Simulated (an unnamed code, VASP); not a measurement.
**BN in VASP and in the unnamed code**

File INCAR:

```
SYSTEM = BN
  PREC = Accurate
  ENCUT = 520
  EDIFF = 1E-6
  ISMEAR = 1
  SIGMA = 0.05
  LREAL = .False.
  LASPH = .True.
  NELM = 80
  ALGO = Normal
  ISIF = 2
  LWAVE = .False.
  LCHARG = .False.
  GGA = PE
  IVDW = 12
  NBANDS = 16
```

The input KPOINTS:

```
Automatic mesh
0
Gamma
  12 12 4
  0 0 0
```

Contents of POSCAR:

```
BN
1.0
    2.4477203560      0.0000000000      0.0000000000
   -1.2238601780      2.1703573356      0.0000000000
    0.0000000000      0.0000000000      6.5923998870
B N
2 2
Direct
   -0.1728768184      0.0000000000      0.5000000000
    0.5065098970      0.6666666667      0.0000000000
    0.1723419976      0.0000000000      0.0000000000
    0.4940933386      0.3333333333      0.5000000000
```

Input for the unnamed code:

```yaml
crystal:
  lattice:
    - [2.447720356, 0.0, 0.0]
    - [-1.223860178, 2.1703573356, 0.0]
    - [0.0, 0.0, 6.592399887]
  atoms:
    - { symbol: B, position: [-0.1728768184, 0.0, 0.5] }
    - { symbol: B, position: [0.506509897, 0.6666666667, 0.0] }
    - { symbol: "N", position: [0.1723419976, 0.0, 0.0] }
    - { symbol: "N", position: [0.4940933386, 0.3333333333, 0.5] }
basis:
  ecutwfc: 520.0
kpoints:
  mp_grid: { grid: [12, 12, 4] }
hamiltonian:
  xc: pbe
  dispersion: d3bj
scf:
  occupations: { method: methfessel_paxton, width: 0.05 }
output:
  forces: true
  stress: true
  eigenvalues: true
```

Change from the starting cell: mode 4 frozen in at -0.434 Å, normal strain along x -0.0233.

Alike in both runs: task single point; functional PBE; dispersion D3(BJ); k mesh 12 × 12 × 4; occupations methfessel-paxton of order 1, width 0.05 eV; no spin polarisation.

|  | VASP | unnamed code |
| --- | --- | --- |
| version | VASP 6.6.1 | unnamed code |
| potentials or method | VASP PAW PBE potentials, release 64 (B, N) | scalar-relativistic, plane waves, PAW |
| plane-wave cutoff (eV) | 520 | 520 |
| valence electrons in the cell | 16 | 16 |

```csv
,VASP,unnamed code,unnamed code less VASP
gap on the k mesh at the Fermi level (eV),3.52,3.53,+0.009
least direct gap on the mesh (eV),3.87,3.87,+0.004
pressure (GPa),9.3,9.3,-0.04
"traceless stress, the component that is largest in VASP (GPa)",13.50,13.37,-0.132
rms of the force components (eV/Å),0.205,0.205,-0.0003
```

Atom by atom the forces differ by 0.000 eV/Å (rms over components).

Run times:

|  | VASP | unnamed code |
| --- | --- | --- |
| wall time | not given | 11 s |
| run on | 1 core | 1 thread |
| processor | Intel Xeon Platinum 8488C (Sapphire Rapids) | Arm Neoverse V1 |
| launch command | `mpirun -np 1 vasp_std > vasp.out` | `dft run input.yaml --threads 1 --pin off --max-ram 2048MiB --backend cpu --events-out ev --progress --plain --runs-dir out` |

Each run was timed once on a shared host, so it is rough. A time includes anything else that the run computed. The unnamed code was a development build.
